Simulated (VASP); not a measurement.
# Ni (Im-3m) in VASP: further runs

The runs below take Ni through single point, with RPBE.

Everything below comes from runs of VASP 6.6.1. Logs are shortened: lines on timing, memory, paths and dates and some standing lists are left out, and cuts for length are marked.

**1. The cell of the first run**

It takes space group Im-3m (No. 229, cubic). The conventional cell has a = 2.860 Å, b = 2.860 Å, c = 2.860 Å, α = 90.00°, β = 90.00°, γ = 90.00°. Ni (site symmetry m-3m) has 14 Ni at 2.48 to 2.86 Å within 3.3 Å.

This isn't the form of Ni at room conditions, which is fcc.

**2. Single point, RPBE (11.70 Å³/atom)**

INCAR reads:

```
SYSTEM = Ni
PREC     = Accurate       ! precision mode
ENCUT    = 600            ! plane-wave cutoff, eV
EDIFF    = 1E-6           ! SCF threshold, eV
ISMEAR   = -1             ! smearing method
SIGMA    = 0.1            ! smearing width, eV
LREAL    = .FALSE.        ! projectors in reciprocal space
LASPH    = .TRUE.         ! aspherical terms in the spheres
NELM     = 120            ! most SCF steps
ALGO     = Normal         ! electronic algorithm
ISIF     = 2              ! what is computed and relaxed
LWAVE    = .FALSE.        ! write WAVECAR
LCHARG   = .TRUE.         ! write CHGCAR
GGA      = RP             ! functional
LELF     = .TRUE.         ! ELF
LVHAR    = .TRUE.       
NBANDS   = 11             ! bands
GGA_COMPAT= .FALSE.
```

KPOINTS reads:

```
Automatic mesh
0
G
  18 18 18
  0 0 0
```

POSCAR reads:

```
Ni
1.0
   -1.4299698189      1.4299698189      1.4299698189
    1.4299698189     -1.4299698189      1.4299698189
    1.4299698189      1.4299698189     -1.4299698189
Ni
1
Direct
    0.0000000000      0.0000000000      0.0000000000
```

Potentials or basis: VASP PAW PBE potentials, release 64 (Ni).

The run is started by

```sh
cat potpaw_PBE.64/Ni/POTCAR > POTCAR
mpirun -np 1 vasp_std > vasp.out
```

OUTCAR:

```text
SYSTEM = Ni
   PREC = Accurate
   ENCUT = 600
   EDIFF = 1E-6
   ISMEAR = -1
   LREAL = .FALSE.
   LASPH = .TRUE.
   NELM = 120
   ISIF = 2
   GGA = RP

 ion  position               nearest neighbor table
   1  0.000  0.000  0.000-

  LATTYP: Found a body centered cubic cell.
 ALAT       =     2.8599396378

  Lattice vectors:

 A1 = (  -1.4299698189,   1.4299698189,   1.4299698189)
 A2 = (   1.4299698189,  -1.4299698189,   1.4299698189)
 A3 = (   1.4299698189,   1.4299698189,  -1.4299698189)

Analysis of symmetry for initial positions (statically):
=====================================================================
 Subroutine PRICEL returns:
 Original cell was already a primitive cell.

 Routine SETGRP: Setting up the symmetry group for a
 body centered cubic supercell.

 Subroutine GETGRP returns: Found 48 space group operations
 (whereof 48 operations were pure point group operations)
 out of a pool of 48 trial point group operations.

The static configuration has the point symmetry O_h .

Analysis of symmetry for dynamics (positions and initial velocities):
=====================================================================
 Subroutine PRICEL returns:
 Original cell was already a primitive cell.

 Routine SETGRP: Setting up the symmetry group for a
 body centered cubic supercell.

 Subroutine GETGRP returns: Found 48 space group operations
 (whereof 48 operations were pure point group operations)
 out of a pool of 48 trial point group operations.

The dynamic configuration has the point symmetry O_h .

 Subroutine INISYM returns: Found 48 space group operations
 (whereof 48 operations are pure point group operations),
 and found     1 'primitive' translations

----------------------------------------------------------------------------------------

                                     Primitive cell

  volume of cell :      11.6961

  direct lattice vectors                    reciprocal lattice vectors
    -1.429969819  1.429969819  1.429969819     0.000000000  0.349657729  0.349657729
     1.429969819 -1.429969819  1.429969819     0.349657729  0.000000000  0.349657729
     1.429969819  1.429969819 -1.429969819     0.349657729  0.349657729  0.000000000

  length of vectors
     2.476780380  2.476780380  2.476780380     0.494490703  0.494490703  0.494490703

  position of ions in fractional coordinates (direct lattice)
     0.000000000  0.000000000  0.000000000

  ion indices of the primitive-cell ions
   primitive index   ion index
                 1           1

----------------------------------------------------------------------------------------

 KPOINTS: Automatic mesh

Automatic generation of k-mesh.
 Grid dimensions read from file:
 generate k-points for:   18   18   18

 Generating k-lattice:

  Cartesian coordinates                     Fractional coordinates (reciprocal lattice)
     0.000000000  0.019425429  0.019425429     0.055555556  0.000000000  0.000000000
     0.019425429  0.000000000  0.019425429     0.000000000  0.055555556  0.000000000
     0.019425429  0.019425429  0.000000000     0.000000000  0.000000000  0.055555556

  Length of vectors
     0.027471706  0.027471706  0.027471706

  Shift w.r.t. Gamma in fractional coordinates (k-lattice)
     0.000000000  0.000000000  0.000000000

 Subroutine IBZKPT returns following result:
 ===========================================

 Found    195 irreducible k-points:

 Following reciprocal coordinates:
            Coordinates               Weight
  0.000000  0.000000  0.000000      1.000000
  0.055556  0.000000  0.000000     12.000000
  0.111111  0.000000  0.000000     12.000000
  0.166667  0.000000  0.000000     12.000000
  0.222222  0.000000  0.000000     12.000000
  0.277778  0.000000  0.000000     12.000000
[... 16 lines left out ...]
  0.333333  0.111111  0.000000     48.000000
  0.388889  0.111111  0.000000     48.000000
 [... further k-points ...]
   k-points           NKPTS =    195   k-points in BZ     NKDIM =    195   number of bands    NBANDS=     11
   number of dos      NEDOS =    301   number of ions     NIONS =      1
   total plane-waves  NPLWV =   8000
   dimension x,y,z NGX =    20 NGY =   20 NGZ =   20
   dimension x,y,z NGXF=    40 NGYF=   40 NGZF=   40
   ions per type =               1
   NGX,Y,Z   is equivalent  to a cutoff of  13.42, 13.42, 13.42 a.u.
   NGXF,Y,Z  is equivalent  to a cutoff of  26.85, 26.85, 26.85 a.u.
 SYSTEM =  Ni
   PREC   = accura    normal or accurate (medium, high low for compatibility)
   ISTART =      0    job   : 0-new  1-cont  2-samecut
   ICHARG =      2    charge: 1-file 2-atom 10-const
   ISPIN  =      1    spin polarized calculation?
   LNONCOLLINEAR =      F non collinear calculations
   LSORBIT =      F    spin-orbit coupling
   LASPH  =      T    aspherical Exc in radial PAW
   ENCUT  =  600.0 eV  44.10 Ry    6.64 a.u.   4.95  4.95  4.95*2*pi/ulx,y,z
   NELM   =    120;   NELMIN=  2; NELMDL= -5     # of ELM steps
   EDIFF  = 0.1E-05   stopping-criterion for ELM
   LREAL  =      F    real-space projection
   EDIFFG = 0.1E-04   stopping-criterion for IOM
   NSW    =      0    number of steps for IOM
   IBRION =     -1    ionic relax: 0-MD 1-quasi-New 2-CG
   NFREE  =      0    steps in history (QN), initial steepest desc. (CG)
   ISIF   =      2    stress and relaxation
   ISYM   =      2    0-nonsym 1-usesym 2-fastsym
   POTIM  = 0.5000    time-step for ionic-motion
   TEBEG  =    0.0;   TEEND  =   0.0 temperature during run
   PSTRESS=    0.0 pullay stress
   NELECT =      10.0000    total number of electrons
   NUPDOWN=      -1.0000    fix difference up-down
   EMIN   =  10.00;   EMAX   =-10.00  energy-range for DOS
   EFERMI =   0.00;   METHOD = LEGACY
   ISMEAR =    -1;   SIGMA  =   0.10  broadening in eV -4-tet -1-fermi 0-gaus
   EFERMI_NEDOS =   21; number of points for ismear=-14 and -15
   IALGO  =     38    algorithm
   IMIX   =      4    mixing-type and parameters
     AMIX     =   0.40;   BMIX     =  1.00
     AMIX_MAG =   1.60;   BMIX_MAG =  1.00
  volume/ion in A,a.u.               =      11.70        78.93
  Fermi-wavevector in a.u.,A,eV,Ry     =   1.553798  2.936253 32.848396  2.414289
  Thomas-Fermi vector in A             =   2.657977
   LORBIT       =      0    0 simple, 1 ext, 2 COOP (PROOUT), +10 PAW based schemes
   GGA     = RP    functional components
   LHFCALC =     F    Hartree Fock is set to
   AEXX    =    0.0000 exact exchange contribution
   IVDW    =     0    specifies the selected vdW correction
   LEPSILON=     F    determine dielectric tensor
   LRPA    =     F    only Hartree local field effects (RPA)
 non-spin polarized calculation
  energy-cutoff  :      600.00
  volume of cell :       11.70
 maximum number of plane-waves:       402
   NGX =  9   NGY =  9   NGZ =  9

 number of electron      10.0000009 magnetization

 Free energy of the ion-electron system (eV)
  ---------------------------------------------------
  ext. energy  EPLUGINS =         0.00000000
  ---------------------------------------------------
  free energy    TOTEN  =        -4.86601492 eV

  energy without entropy =       -4.79018447  energy(sigma->0) =       -4.82809969

 E-fermi :   8.3519     XC(G=0): -12.7033

 val. band max:        8.3402394179   @ k =  -0.3889   0.3889   0.1667
 cond. band min:       8.3521556456   @ k =  -0.4444  -0.4444   0.3333
 fundamental gap:      0.0119162277
 Fermi energy:         8.3518850144

 k-point     1 :       0.0000    0.0000    0.0000
  band No.  band energies     occupation
      1       0.0173      2.00000
      2       6.6428      2.00000
      3       6.6428      2.00000
      4       6.6428      2.00000
      5       7.8273      1.98952
      6       7.8273      1.98952
      7      34.0179      0.00000
      8      34.0179      0.00000
      9      34.0179      0.00000
     10      38.4739      0.00000
     11      38.4739      0.00000

 k-point     2 :       0.0556    0.0000    0.0000
  band No.  band energies     occupation
      1       0.1386      2.00000
      2       6.6160      2.00000
      3       6.6408      2.00000
      4       6.6957      2.00000
      5       7.8003      1.99198
      6       7.8294      1.98930
      7      32.9138      0.00000
      8      33.7618      0.00000
      9      33.8193      0.00000
     10      37.3427      0.00000
     11      37.4361      0.00000

 k-point     3 :       0.1111    0.0000    0.0000
  band No.  band energies     occupation
      1       0.4978      2.00000
      2       6.5394      2.00000
      3       6.6283      2.00000
      4       6.8503      2.00000
      5       7.7344      1.99584
      6       7.8360      1.98857
      7      30.4791      0.00000
      8      32.8658      0.00000
      9      33.3535      0.00000
     10      35.4533      0.00000
     11      36.2812      0.00000

 k-point     4 :       0.1667    0.0000    0.0000
  band No.  band energies     occupation
      1       1.0789      2.00000
      2       6.4234      2.00000
      3       6.5921      2.00000
      4       7.0944      1.99999
      5       7.6681      1.99786
      6       7.8482      1.98709
      7      27.6596      0.00000
      8      31.5686      0.00000
      9      32.8193      0.00000
     10      33.6168      0.00000
     11      35.5060      0.00000

 k-point     5 :       0.2222    0.0000    0.0000
  band No.  band energies     occupation
      1       1.8470      2.00000
      2       6.2834      2.00000
      3       6.5386      2.00000
      4       7.4070      1.99984
      5       7.6399      1.99838
      6       7.8667      1.98450
      7      24.8031      0.00000
      8      30.2519      0.00000
      9      31.9425      0.00000
     10      32.3264      0.00000
     11      34.9913      0.00000
[... 211 lines left out ...]
 k-point    21 :       0.2222    0.1111    0.0000
  band No.  band energies     occupation
      1       3.0279      2.00000
      2       6.1463      2.00000
      3       6.3429      2.00000
      4       7.5915      1.99900
      5       7.9204      1.97363
      6       8.0654      1.89221
      7      22.2933      0.00000
      8      25.8735      0.00000
      9      29.4301      0.00000
     10      33.5280      0.00000
     11      37.3711      0.00000

 k-point    22 :       0.2778    0.1111    0.0000
  band No.  band energies     occupation
      1       3.8344      2.00000
      2       6.0138      2.00000
      3       6.4419      2.00000
      4       7.6501      1.99821
      5       7.9804      1.95242
      6       8.5146      0.32846
      7      19.7058      0.00000
      8      25.0280      0.00000
      9      28.4334      0.00000
     10      33.2335      0.00000
     11      37.4091      0.00000

 k-point    23 :       0.3333    0.1111    0.0000
  band No.  band energies     occupation
      1       4.3582      2.00000
      2       5.9127      2.00000
      3       6.7771      2.00000
      4       7.7202      1.99639
      5       8.0457      1.91059
      6       9.0862      0.00129
      7      17.3688      0.00000
      8      24.3941      0.00000
      9      27.6842      0.00000
     10      33.0142      0.00000
     11      37.3144      0.00000

 k-point    24 :       0.3889    0.1111    0.0000
  band No.  band energies     occupation
      1       4.5632      2.00000
      2       5.8496      2.00000
      3       7.1489      1.99999
      4       7.7583      1.99473
      5       8.1531      1.75910
      6       9.8024      0.00000
      7      15.4839      0.00000
      8      23.9970      0.00000
      9      27.2186      0.00000
     10      32.8816      0.00000
     11      37.2533      0.00000

 [... further k-points ...]

------------------------ aborting loop because EDIFF is reached ----------------------------------------

  FORCE on cell =-STRESS in cart. coord.  units (eV):
  Direction    XX          YY          ZZ          XY          YZ          ZX
  --------------------------------------------------------------------------------------
  -------------------------------------------------------------------------------------
  Total       -0.4463115     -0.4463115     -0.4463115      0.0000000     -0.0000000      0.0000000
  in kB      -61.1375470    -61.1375470    -61.1375470      0.0000000     -0.0000000      0.0000000
  external PRESSURE =     -61.1375470 kB  Pullay stress =       0.0000000 kB

 VOLUME and BASIS-vectors are now :
 -----------------------------------------------------------------------------
  energy-cutoff  :      600.00
  volume of cell :       11.70
      direct lattice vectors                 reciprocal lattice vectors
    -1.429969819  1.429969819  1.429969819     0.000000000  0.349657729  0.349657729
     1.429969819 -1.429969819  1.429969819     0.349657729  0.000000000  0.349657729
     1.429969819  1.429969819 -1.429969819     0.349657729  0.349657729  0.000000000

 POSITION                                       TOTAL-FORCE (eV/Angst)
 -----------------------------------------------------------------------------------
      0.00000      0.00000      0.00000         0.000000      0.000000     -0.000000
 -----------------------------------------------------------------------------------
    total drift:                                0.000000     -0.000000      0.000000

  FREE ENERGIE OF THE ION-ELECTRON SYSTEM (eV)
  ---------------------------------------------------
  free  energy   TOTEN  =        -4.8660149151 eV

  energy  without entropy=       -4.7901844669  energy(sigma->0) =       -4.82809969
```

Run time: 19 s. Hardware: 1 thread of AMD EPYC 7R13 (Zen 3), shared host; peak memory 0.12 GiB.

What came out:

```
Free energy            : -4.8660 eV
Pressure               : -6.1 GPa
Band gap on the k mesh : zero (bands 5 and 6 overlap by 0.91 eV)
```

Caveat: the cell stands under tension; the PAW data sets were made with another functional, which shifts forces and pressure a little; the run has no spin polarisation.

**3. Single point, RPBE (12.15 Å³/atom)**

This run uses another cell than the first one, of 12.15 Å³/atom.

INCAR reads:

```
PREC = Accurate
ENCUT = 600
EDIFF = 1E-6
ISMEAR = -1
SIGMA = 0.1
LREAL = False
LASPH = True
NELM = 120
ALGO = Normal
ISIF = 2
LWAVE = False
LCHARG = True
GGA = RP
LELF = True
LVHAR = True
NBANDS = 11
GGA_COMPAT = False
```

KPOINTS reads:

```
regular mesh
0
Gamma
  18 18 18
```

POSCAR reads:

```
Ni
1.0
   -1.4480726245      1.4480726245      1.4480726245
    1.4480726245     -1.4480726245      1.4480726245
    1.4480726245      1.4480726245     -1.4480726245
Ni
1
Direct
    0.0000000000      0.0000000000      0.0000000000
```

Potentials or basis: VASP PAW PBE potentials, release 64 (Ni).

The run is started by

```sh
cat potpaw_PBE.64/Ni/POTCAR > POTCAR
mpirun -np 1 vasp_std > vasp.out
```

Run time: 19 s. Hardware: 1 thread of AMD EPYC 7R13 (Zen 3), shared host; peak memory 0.12 GiB.

Results (log left out):

```
Free energy            : -4.8418 eV
Pressure               : -11.0 GPa
Band gap on the k mesh : zero (bands 5 and 6 overlap by 0.86 eV)
```

Levels at points of the mesh, in eV from the Fermi level:
```tsv
k point	band 2	band 3	band 4	band 5	band 6	band 7	band 8	band 9
(0.00, 0.00, 0.00)	-1.62	-1.62	-1.62	-0.50	-0.50	25.27	25.27	25.27
(0.50, 0.00, 0.00)	-2.42	-0.54	-0.37	0.31	0.47	5.95	18.14	18.66
(0.50, 0.50, 0.50)	-3.35	0.12	0.12	0.12	9.24	9.24	9.24	14.70
```

Caveat: the cell stands under tension; the PAW data sets were made with another functional, which shifts forces and pressure a little; the run has no spin polarisation.
